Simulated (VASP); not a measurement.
# CuO2 (P4_2/nmc) in VASP: relaxation of cell and atoms with r2SCAN

Aim: the relaxation of cell and atoms of CuO2 with r2SCAN.

Everything below comes from runs of VASP 6.6.1. Logs are shortened: lines on timing, memory, paths and dates and some standing lists are left out, and cuts for length are marked.

## 1. The cell of the first run

It takes space group P4_2/nmc (No. 137, tetragonal). Conventional cell: a = 3.665 Å, b = 3.665 Å, c = 5.276 Å, α = 90.00°, β = 90.00°, γ = 90.00°. Cu (site symmetry -4m2) has 8 O at 2.12 to 2.41 Å within 2.8 Å. O (site symmetry 2mm) has 4 Cu at 2.12 to 2.41 Å and 6 O at 2.64 Å within 2.8 Å.

## 2. Relaxation of cell and atoms, r2SCAN, collinear spin, ferromagnetic start

The input, POSCAR:

```
CuO2
1.0
    3.6651294494      0.0000000000      0.0000000000
    0.0000000000      3.6651294494      0.0000000000
    0.0000000000      0.0000000000      5.2763758404
Cu O
2 4
Direct
    0.0000000000      0.0000000000      0.0000000000
    0.5000000000      0.5000000000      0.5000000000
    0.0000000000      0.5000000000      0.2030000000
    0.0000000000      0.5000000000      0.7030000000
    0.5000000000      0.0000000000      0.2970000000
    0.5000000000      0.0000000000      0.7970000000
```

The input, INCAR.step1:

```
PREC     = Accurate       # precision mode
ENCUT    = 660            # plane-wave cutoff, eV
ISMEAR   = 0              # smearing method
SIGMA    = 0.1            # smearing width, eV
LREAL    = False          # projectors in reciprocal space
LASPH    = True           # aspherical terms in the spheres
NELM     = 200            # most SCF steps
ISPIN    = 2              # spin polarisation
MAGMOM   = 0.88 0.88 1.21 1.21 1.21 1.21 # initial moments
LMAXMIX  = 4              # l up to which the mixer works
GGA      = PE             # functional
ALGO     = Normal         # electronic algorithm
EDIFF    = 1E-5           # SCF threshold, eV
LWAVE    = True           # write WAVECAR
LCHARG   = False          # write CHGCAR
GGA_COMPAT= False        
IBRION   = 2              # ionic algorithm
ISIF     = 3              # what is computed and relaxed
EDIFFG   = -0.005         # ionic threshold
NELMIN   = 4            
NSW      = 100            # ionic steps
KPAR     = 4
```

The input, INCAR.step2:

```
PREC     = Accurate       # precision mode
ENCUT    = 660            # plane-wave cutoff, eV
EDIFF    = 1E-7           # SCF threshold, eV
ISMEAR   = 0              # smearing method
SIGMA    = 0.1            # smearing width, eV
LREAL    = False          # projectors in reciprocal space
LASPH    = True           # aspherical terms in the spheres
NELM     = 200            # most SCF steps
ALGO     = Normal         # electronic algorithm
ISIF     = 3              # what is computed and relaxed
LWAVE    = False          # write WAVECAR
LCHARG   = False          # write CHGCAR
ISPIN    = 2              # spin polarisation
MAGMOM   = 0.88 0.88 1.21 1.21 1.21 1.21 # initial moments
LORBIT   = 11             # projections on sites
LMAXMIX  = 4              # l up to which the mixer works
METAGGA  = R2SCAN         # meta-GGA
LMIXTAU  = True         
IBRION   = 2              # ionic algorithm
NSW      = 90             # ionic steps
EDIFFG   = -0.04          # ionic threshold
ISTART   = 1            
GGA_COMPAT= False        
NELMIN   = 4            
KPAR     = 4
```

The input, KPOINTS:

```
regular mesh
0
Gamma
  6 6 4
```

Potentials or basis: VASP PAW PBE potentials, release 64 (Cu, O).

Launch:

```bash
> cat potpaw_PBE.64/Cu/POTCAR potpaw_PBE.64/O/POTCAR > POTCAR
> cp INCAR.step1 INCAR
> mpirun -np 4 vasp_std > vasp.out
> cp INCAR.step2 INCAR
> mpirun -np 4 vasp_std > vasp.out
```

OUTCAR:

```text
PREC = Accurate
   ENCUT = 660
   EDIFF = 1E-7
   ISMEAR = 0
   LREAL = False
   LASPH = True
   NELM = 200
   ISIF = 3
   ISPIN = 2
   LORBIT = 11
   METAGGA = R2SCAN
   IBRION = 2
   NSW = 90
   EDIFFG = -0.04
   ISTART = 1
   NELMIN = 4

 ion  position               nearest neighbor table
   1  0.000  0.000  0.000-   3 2.12   6 2.12   3 2.12   6 2.12
   2  0.500  0.500  0.500-   4 2.12   5 2.12   5 2.12   4 2.12
   3  0.000  0.500  0.203-   1 2.12   1 2.12
   4  0.000  0.500  0.703-   2 2.12   2 2.12
   5  0.500  0.000  0.297-   2 2.12   2 2.12
   6  0.500  0.000  0.797-   1 2.12   1 2.12

  LATTYP: Found a simple tetragonal cell.
 ALAT       =     3.6651294494
 C/A-ratio  =     1.4396151386

  Lattice vectors:

 A1 = (   3.6651294494,   0.0000000000,   0.0000000000)
 A2 = (   0.0000000000,   3.6651294494,   0.0000000000)
 A3 = (   0.0000000000,   0.0000000000,   5.2763758404)

Analysis of symmetry for initial positions (statically):
=====================================================================
 Subroutine PRICEL returns:
 Original cell was already a primitive cell.

 Routine SETGRP: Setting up the symmetry group for a
 simple tetragonal supercell.

 Subroutine GETGRP returns: Found 16 space group operations
 (whereof  8 operations were pure point group operations)
 out of a pool of 16 trial point group operations.

The static configuration has the point symmetry D_2d.
 The point group associated with its full space group is D_4h.

Analysis of symmetry for dynamics (positions and initial velocities):
=====================================================================
 Subroutine PRICEL returns:
 Original cell was already a primitive cell.

 Routine SETGRP: Setting up the symmetry group for a
 simple tetragonal supercell.

 Subroutine GETGRP returns: Found 16 space group operations
 (whereof  8 operations were pure point group operations)
 out of a pool of 16 trial point group operations.

The dynamic configuration has the point symmetry D_2d.
 The point group associated with its full space group is D_4h.

Analysis of structural, dynamic, and magnetic symmetry:
=====================================================================
 Subroutine PRICEL returns:
 Original cell was already a primitive cell.

 Routine SETGRP: Setting up the symmetry group for a
 simple tetragonal supercell.

 Subroutine GETGRP returns: Found 16 space group operations
 (whereof  8 operations were pure point group operations)
 out of a pool of 16 trial point group operations.

The overall configuration has the point symmetry D_2d.
 The point group associated with its full space group is D_4h.

 Subroutine INISYM returns: Found 16 space group operations
 (whereof  8 operations are pure point group operations),
 and found     1 'primitive' translations

----------------------------------------------------------------------------------------

                                     Primitive cell

  volume of cell :      70.8785

  direct lattice vectors                    reciprocal lattice vectors
     3.665129449  0.000000000  0.000000000     0.272841659  0.000000000  0.000000000
     0.000000000  3.665129449  0.000000000     0.000000000  0.272841659  0.000000000
     0.000000000  0.000000000  5.276375840     0.000000000  0.000000000  0.189524028

  length of vectors
     3.665129449  3.665129449  5.276375840     0.272841659  0.272841659  0.189524028

  position of ions in fractional coordinates (direct lattice)
     0.000000000  0.000000000  0.000000000
     0.500000000  0.500000000  0.500000000
     0.000000000  0.500000000  0.203000000
     0.000000000  0.500000000  0.703000000
     0.500000000  0.000000000  0.297000000
     0.500000000  0.000000000  0.797000000

  ion indices of the primitive-cell ions
   primitive index   ion index
                 1           1
                 2           2
                 3           3
                 4           4
                 5           5
                 6           6

----------------------------------------------------------------------------------------

 KPOINTS: regular mesh

Automatic generation of k-mesh.
 Grid dimensions read from file:
 generate k-points for:    6    6    4

 Generating k-lattice:

  Cartesian coordinates                     Fractional coordinates (reciprocal lattice)
     0.045473610  0.000000000  0.000000000     0.166666667  0.000000000  0.000000000
     0.000000000  0.045473610  0.000000000     0.000000000  0.166666667  0.000000000
     0.000000000  0.000000000  0.047381007     0.000000000  0.000000000  0.250000000

  Length of vectors
     0.045473610  0.045473610  0.047381007

  Shift w.r.t. Gamma in fractional coordinates (k-lattice)
     0.000000000  0.000000000  0.000000000

 Subroutine IBZKPT returns following result:
 ===========================================

 Found     30 irreducible k-points:

 Following reciprocal coordinates:
            Coordinates               Weight
  0.000000  0.000000  0.000000      1.000000
  0.166667  0.000000  0.000000      4.000000
  0.333333  0.000000  0.000000      4.000000
  0.500000  0.000000  0.000000      2.000000
  0.166667  0.166667  0.000000      4.000000
  0.333333  0.166667  0.000000      8.000000
[... 16 lines left out ...]
  0.333333  0.000000  0.500000      4.000000
  0.500000  0.000000  0.500000      2.000000
 [... further k-points ...]
   k-points           NKPTS =     30   k-points in BZ     NKDIM =     30   number of bands    NBANDS=     30
   number of dos      NEDOS =    301   number of ions     NIONS =      6
   total plane-waves  NPLWV =  49152
   dimension x,y,z NGX =    32 NGY =   32 NGZ =   48
   dimension x,y,z NGXF=    64 NGYF=   64 NGZF=   96
   ions per type =               2   4
   NGX,Y,Z   is equivalent  to a cutoff of  14.51, 14.51, 15.12 a.u.
   NGXF,Y,Z  is equivalent  to a cutoff of  29.03, 29.03, 30.25 a.u.
 SYSTEM =  unknown system
   PREC   = accura    normal or accurate (medium, high low for compatibility)
   ISTART =      1    job   : 0-new  1-cont  2-samecut
   ICHARG =      0    charge: 1-file 2-atom 10-const
   ISPIN  =      2    spin polarized calculation?
   LNONCOLLINEAR =      F non collinear calculations
   LSORBIT =      F    spin-orbit coupling
   LASPH  =      T    aspherical Exc in radial PAW
   ENCUT  =  660.0 eV  48.51 Ry    6.96 a.u.   7.68  7.68 11.05*2*pi/ulx,y,z
   NELM   =    200;   NELMIN=  4; NELMDL=  0     # of ELM steps
   EDIFF  = 0.1E-06   stopping-criterion for ELM
   LREAL  =      F    real-space projection
   EDIFFG = -.4E-01   stopping-criterion for IOM
   NSW    =     90    number of steps for IOM
   IBRION =      2    ionic relax: 0-MD 1-quasi-New 2-CG
   NFREE  =      1    steps in history (QN), initial steepest desc. (CG)
   ISIF   =      3    stress and relaxation
   ISYM   =      2    0-nonsym 1-usesym 2-fastsym
   POTIM  = 0.5000    time-step for ionic-motion
   TEBEG  =    0.0;   TEEND  =   0.0 temperature during run
   PSTRESS=    0.0 pullay stress
   NELECT =      46.0000    total number of electrons
   NUPDOWN=      -1.0000    fix difference up-down
   EMIN   =  10.00;   EMAX   =-10.00  energy-range for DOS
   EFERMI =   0.00;   METHOD = LEGACY
   ISMEAR =     0;   SIGMA  =   0.10  broadening in eV -4-tet -1-fermi 0-gaus
   EFERMI_NEDOS =   21; number of points for ismear=-14 and -15
   IALGO  =     38    algorithm
   IMIX   =      4    mixing-type and parameters
     AMIX     =   0.40;   BMIX     =  1.00
     AMIX_MAG =   1.60;   BMIX_MAG =  1.00
  volume/ion in A,a.u.               =      11.81        79.72
  Fermi-wavevector in a.u.,A,eV,Ry     =   1.417390  2.678478 27.334023  2.008994
  Thomas-Fermi vector in A             =   2.538625
   LORBIT       =     11    0 simple, 1 ext, 2 COOP (PROOUT), +10 PAW based schemes
   METAGGA = R2SCAN    functional components
   LHFCALC =     F    Hartree Fock is set to
   AEXX    =    0.0000 exact exchange contribution
   IVDW    =     0    specifies the selected vdW correction
   LEPSILON=     F    determine dielectric tensor
   LRPA    =     F    only Hartree local field effects (RPA)
 conjugate gradient relaxation of ions
 spin polarized calculation
 Gauss-broadening in eV      SIGMA  =   0.10
  energy-cutoff  :      660.00
  volume of cell :       70.88
 maximum number of plane-waves:      2754
 NGX is ok and might be reduce to    32
   NGX = 15   NGY = 15   NGZ = 23

--------------------------------------- Ionic step        1  -------------------------------------------

 number of electron      45.9999983 magnetization      -0.4964475

 number of electron      45.9999993 magnetization       6.0000018

 Free energy of the ion-electron system (eV)
  ---------------------------------------------------
  ext. energy  EPLUGINS =         0.00000000
  ---------------------------------------------------
  free energy    TOTEN  =       -44.32187176 eV

  energy without entropy =      -44.31132587  energy(sigma->0) =      -44.31659881

 E-fermi :   1.3801     XC(G=0): -11.2319

 val. band max:        1.3373922870   @ k =   0.0000   0.0000   0.5000
 cond. band min:       1.3817635121   @ k =   0.3333   0.1667   0.5000
 fundamental gap:      0.0443712251
 Fermi energy:         1.3801415534

 spin component 1

 k-point     1 :       0.0000    0.0000    0.0000
  band No.  band energies     occupation
      1     -18.7893      1.00000
      2     -17.9097      1.00000
      3     -17.3378      1.00000
      4     -16.8270      1.00000
      5      -4.5778      1.00000
      6      -3.9078      1.00000
[... 1692 lines left out ...]
  FREE ENERGIE OF THE ION-ELECTRON SYSTEM (eV)
  ---------------------------------------------------
  free  energy   TOTEN  =       -45.4073149850 eV

  energy  without entropy=      -45.3956183818  energy(sigma->0) =      -45.40146668

[... ionic steps 4 to 13 ...]

--------------------------------------- Ionic step       14  -------------------------------------------

 number of electron      45.9999983 magnetization       5.9922905

------------------------ aborting loop because EDIFF is reached ----------------------------------------
[... 75 lines left out ...]
--------------------------------------- Ionic step       16  -------------------------------------------

 number of electron      45.9999983 magnetization       5.9851856

 Free energy of the ion-electron system (eV)
  ---------------------------------------------------
  ext. energy  EPLUGINS =         0.00000000
  ---------------------------------------------------
  free energy    TOTEN  =       -45.49934129 eV

  energy without entropy =      -45.48632825  energy(sigma->0) =      -45.49283477

 E-fermi :   3.6404     XC(G=0): -12.6155

 val. band max:        3.6236672182   @ k =   0.3333   0.0000   0.5000
 cond. band min:       3.6687510156   @ k =   0.1667   0.0000   0.2500
 fundamental gap:      0.0450837974
 Fermi energy:         3.6404281047

 spin component 1

 k-point     1 :       0.0000    0.0000    0.0000
  band No.  band energies     occupation
      1     -17.7325      1.00000
      2     -16.2565      1.00000
      3     -15.2722      1.00000
      4     -14.1024      1.00000
      5      -4.0118      1.00000
      6      -2.7535      1.00000
[... 1612 lines left out ...]
  FREE ENERGIE OF THE ION-ELECTRON SYSTEM (eV)
  ---------------------------------------------------
  free  energy   TOTEN  =       -45.4993412944 eV

  energy  without entropy=      -45.4863282477  energy(sigma->0) =      -45.49283477

 reached required accuracy - stopping structural energy minimisation

 total charge

# of ion       s       p       d       tot
------------------------------------------
    1        0.333   0.412   8.978   9.723
    2        0.333   0.412   8.978   9.723
    3        1.603   3.259   0.000   4.862
    4        1.603   3.259   0.000   4.862
    5        1.603   3.259   0.000   4.862
    6        1.603   3.259   0.000   4.862
--------------------------------------------------
tot          7.076  13.861  17.956  38.893

 magnetization (x)

# of ion       s       p       d       tot
------------------------------------------
    1       -0.044  -0.035   0.902   0.823
    2       -0.044  -0.035   0.902   0.823
    3        0.023   0.959   0.000   0.982
    4        0.023   0.959   0.000   0.982
    5        0.023   0.959   0.000   0.982
    6        0.023   0.959   0.000   0.982
--------------------------------------------------
tot          0.002   3.767   1.803   5.573
```

It took 29 min on 4 MPI ranks of Oxide Virtual Turin-like, shared host; peak memory 0.35 GiB.

What came out:

```yaml
Free_energy: -45.4993 eV
Relaxed_volume: 9.37 Å³/atom
Relaxed_cell: a = 3.414 Å, b = 3.414 Å, c = 4.824 Å, α = 90.00°, β = 90.00°, γ = 90.00°
Space_group_after_relaxing_to_0.1_Å: Fm-3m (No. 225)
Energy_gained_by_relaxing: 196.2 meV/atom
Ionic_steps: 16
Pressure_after_relaxing: 0.6 GPa
Largest_force_after_relaxing: 0.016 eV/Å
Band_gap_on_the_k_mesh: zero (filled and empty bands overlap)
Net_moment: 5.99 μB per cell
Site_moments: Cu +0.82; O +0.98 μB
Valence_electrons_inside_the_program's_atomic_spheres: Cu 9.72; O 4.86
```

Forces on the atoms (eV/Å):
```
Cu   0.000  0.000  0.000
Cu   0.000  0.000  0.000
O    0.000  0.000 -0.016
O    0.000  0.000 -0.016
O    0.000  0.000  0.016
O    0.000  0.000  0.016
```

Step by step:
```
step  energy change (eV)  largest force (eV/Å)  pressure (GPa)  volume (Å³)
   1              0.0000                0.2463          -21.21        70.88
   2             -1.0594                0.2206            5.19        56.01
   3             -1.0854                0.1412            0.04        57.63
   4             -1.0850                0.1298           -0.67        57.87
   5             -1.0912                0.1307           -0.65        57.78
   6             -1.1064                0.1312           -0.50        57.49
   7             -1.1099                0.1306            0.31        56.87
   8             -1.1134                0.1308           -0.12        57.14
   9             -1.1217                0.1222            0.14        56.96
  10             -1.1426                0.1131            1.03        56.43
  11             -1.1634                0.0535            3.48        55.37
  12             -1.1673                0.0413            3.01        55.49
  13             -1.1749                0.0070            1.81        55.83
  14             -1.1743                0.0456           -0.16        56.52
  15             -1.1770                0.0205            0.80        56.18
  16             -1.1775                0.0160            0.58        56.24
```

Final structure:
```
CELL_PARAMETERS angstrom
3.41433 0.00000 0.00000
0.00000 3.41433 0.00000
0.00000 0.00000 4.82398
ATOMIC_POSITIONS crystal
Cu 0.00000 0.00000 0.00000
Cu 0.50000 0.50000 0.50000
O 0.00000 0.50000 0.25291
O 0.00000 0.50000 0.75291
O 0.50000 0.00000 0.24709
O 0.50000 0.00000 0.74709
```

Caveat: the volume moved by over 15 % at a fixed basis, so the end points are rough; the PAW data sets were made with another functional, which shifts forces and pressure a little; semilocal functionals often make such compounds metallic where correlation or magnetic order opens a gap, which also shifts bond lengths.

The gap in the log of VASP goes by the Fermi energy; the results here count the filled bands.